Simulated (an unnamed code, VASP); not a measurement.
## One calculation of CoO, two programs

The input INCAR:

```
SYSTEM = CoO
  ALGO = Normal
  EDIFF = 1E-7
  ENCUT = 520
  GGA = PS
  ISIF = 2
  ISMEAR = -1
  ISPIN = 2
  LASPH = .True.
  LCHARG = .False.
  LMAXMIX = 4
  LORBIT = 11
  LREAL = .False.
  LWAVE = .False.
  MAGMOM = 2 0
  NBANDS = 18
  NELM = 150
  PREC = Accurate
  SIGMA = 0.05
```

The input KPOINTS:

```
k-points
0
Gamma
  16 16 16
  0 0 0
```

File POSCAR:

```
CoO
1.0
   -0.0213150000      2.1208425000      2.1208425000
    2.1208425000     -0.0213150000      2.1208425000
    2.1208425000      2.1208425000     -0.0213150000
Co O
1 1
Direct
    0.0000000000      0.0000000000      0.0000000000
    0.5000000000      0.5000000000      0.5000000000
```

Input for the unnamed code:

```yaml
crystal:
  lattice:
    - [-0.021315, 2.1208425, 2.1208425]
    - [2.1208425, -0.021315, 2.1208425]
    - [2.1208425, 2.1208425, -0.021315]
  atoms:
    - { symbol: Co, position: [0.0, 0.0, 0.0], spin: 2.0 }
    - { symbol: O, position: [0.5, 0.5, 0.5] }
magnetization:
  spin_polarized: true
kpoints:
  mp_grid: { grid: [16, 16, 16] }
  band_path:
    path:
      - [0.0, 0.0, 0.0]
      - [0.5, 0.5, 0.5]
      - [0.2525443832, 0.5, 0.7474556168]
      - [-0.2525443832, 0.2525443832, 0.5]
      - [0.0, 0.0, 0.5]
      - [0.0, 0.0, 0.0]
      - [-0.3762721916, 0.0, 0.3762721916]
      - [0.0, 0.3762721916, 0.6237278084]
      - [0.0, 0.5, 0.5]
    npoints: 5
scf:
  occupations: { method: fermi_dirac, width: 0.05 }
hamiltonian:
  xc: pbesol
  pseudopotentials: { kind: all_electron, lapw: { basis_error: 0.0005 } }
output:
  forces: true
  stress: true
  eigenvalues: true
```

Change from the starting cell: equal xy, yz and zx shear strains of -1 %.

Alike in both runs: task single point; functional PBEsol; k mesh 16 × 16 × 16; occupations fermi-dirac, width 0.05 eV; collinear spin.

|  | VASP | unnamed code |
| --- | --- | --- |
| version | VASP 6.6.1 | unnamed code |
| potentials or method | VASP PAW PBE potentials, release 64 (Co, O), cutoff 520 eV | all-electron LAPW, scalar-relativistic |

```csv
,VASP,unnamed code,unnamed code less VASP
pressure (GPa),-11.2,-10.8,+0.46
"traceless stress, the component that is largest in VASP (GPa)",-0.16,-0.19,-0.030
net moment per atom (μB),1.47,1.48,+0.009
size of the moment on the site where the two differ most (μB),2.57,2.60,+0.032
```

VASP's potentials were made for PBE, not for PBEsol. Site moments also hang on the region over which each program counts them. The unnamed code ran all-electron here, and VASP with PAW potentials.

Time and hardware:

- unnamed code: 100 s of wall time on 1 thread of an Intel Xeon 6975P-C (Granite Rapids), started by `dft run input.yaml --threads 1 --pin off --max-ram 3072MiB --backend cpu --events-out ev --progress --plain --runs-dir out`.

Each run was timed once on a shared host, so it is rough. A time includes anything else that the run computed. The unnamed code was a development build. These times show the scale of the cost.
